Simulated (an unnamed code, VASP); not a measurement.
# One calculation of BaTe, two programs

Contents of POSCAR:

```
BaTe
1.0
    0.0000000000      3.4100000000      3.4100000000
    3.4100000000      0.0000000000      3.4100000000
    3.4100000000      3.4100000000      0.0000000000
Ba Te
1 1
Direct
    0.0000000000      0.0000000000      0.0000000000
    0.5183284457      0.4816715543      0.5183284457
```

The input INCAR.step1:

```
SYSTEM = BaTe
PREC = Accurate ; ENCUT = 520
ISMEAR = 0 ; SIGMA = 0.05
LREAL = .FALSE. ; LASPH = .TRUE.
NELM = 80 ; NBANDS = 15
GGA = PE ; ALGO = Normal
EDIFF = 1E-4 ; LWAVE = .TRUE.
LCHARG = .FALSE.
```

File INCAR.step2:

```
SYSTEM = BaTe
PREC = Accurate ; ENCUT = 520
EDIFF = 1E-6 ; ISMEAR = 0
SIGMA = 0.05 ; LREAL = .FALSE.
LASPH = .TRUE. ; NELM = 80
ALGO = Normal ; ISIF = 2
LWAVE = .FALSE. ; LCHARG = .FALSE.
METAGGA = R2SCAN ; LMIXTAU = .TRUE.
NBANDS = 15 ; ISTART = 1
```

KPOINTS

```
regular mesh
0
G
  8 8 8
  0 0 0
```

Input for the unnamed code:

```yaml
crystal:
  lattice:
    - [0.0, 3.41, 3.41]
    - [3.41, 0.0, 3.41]
    - [3.41, 3.41, 0.0]
  atoms:
    - { symbol: Ba, position: [0.0, 0.0, 0.0] }
    - { symbol: Te, position: [0.5183284457, 0.4816715543, 0.5183284457] }
basis:
  ecutwfc: 500
kpoints:
  mp_grid: { grid: [8, 8, 8] }
hamiltonian:
  xc: r2scan
scf:
  occupations: { method: gaussian, width: 0.05 }
output:
  forces: true
  stress: true
  eigenvalues: true
```

Change from the starting cell: all Te atoms moved +0.125 Å, as atom 2 along Cartesian [0 1 0].

Alike in both runs: task single point; functional r2SCAN; k mesh 8 × 8 × 8; occupations gaussian, width 0.05 eV; no spin polarisation.

|  | VASP | unnamed code |
| --- | --- | --- |
| version | VASP 6.6.1 | unnamed code |
| potentials or method | VASP PAW PBE potentials, release 64 (Ba_sv, Te) | scalar-relativistic, plane waves, PAW |
| plane-wave cutoff (eV) | 520 | 500 |
| valence electrons in the cell | 16 | 26 |

VASP gave:

- gap on the k mesh at the Fermi level (eV): 1.71
- least direct gap on the mesh (eV): 2.07
- pressure (GPa): 4.7
- traceless stress, the component that is largest in VASP (GPa): 0.50
- rms of the force components (eV/Å): 0.252

Task: What did the unnamed code give for the same quantities?

Result: gap on the k mesh at the Fermi level (eV): 1.80; least direct gap on the mesh (eV): 2.13; pressure (GPa): 4.2; traceless stress, the component that is largest in VASP (GPa): 0.48; rms of the force components (eV/Å): 0.241.

VASP's potentials were made for PBE, not for r2SCAN. Atom by atom the forces differ by 0.011 eV/Å (rms over components). The functional is the same, so the differences come from potentials, cutoffs and numerics. VASP's potentials hold 16 valence electrons a cell and the unnamed code's 26, so a difference there can come from the potentials and not from the codes.

Spin-orbit coupling is off throughout.
